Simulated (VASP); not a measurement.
Input of a VASP 6.6.1 run:

The input INCAR:

```
SYSTEM = Cr
ALGO = Normal
EDIFF = 1E-7
ENCUT = 520
GGA = RP
ISIF = 2
ISMEAR = -1
LASPH = .TRUE.
LCHARG = .FALSE.
LREAL = .FALSE.
LWAVE = .FALSE.
NBANDS = 12
NELM = 100
PREC = Accurate
SIGMA = 0.1
```

Contents of KPOINTS:

```
k-points
0
G
  15 15 15
  0 0 0
```

Contents of POSCAR:

```
Cr
1.0
    2.3257207856      0.0000000000      0.0000000000
    0.0000000000      2.3257207856      0.0000000000
    0.0000000000      0.0000000000      2.3257207856
Cr
1
Direct
    0.0000000000      0.0000000000      0.0000000000
```

Potentials or basis: VASP PAW PBE potentials, release 64 (Cr_pv).

The run is started by

```bash
$ cat potpaw_PBE.64/Cr_pv/POTCAR > POTCAR
$ mpirun -np 1 vasp_std > vasp.out
```

Q: Predict the pressure.

A: 8.4 GPa.

Q: What does it give for the band gap on the k mesh?

A: Zero (band 6 reaches 11.05 eV, above the bottom of band 7 at 9.29 eV).

Caveat: the PAW data sets were made with another functional, which shifts forces and pressure a little; the run has no spin polarisation. Spin polarisation is off, so any magnetic state and its effect on volume and gap are missing.

Timing: the RPBE single point behind this needed 8.8 s on one MPI rank of Intel Xeon 6975P-C (Granite Rapids). The host was shared with other jobs, which can slow a run.
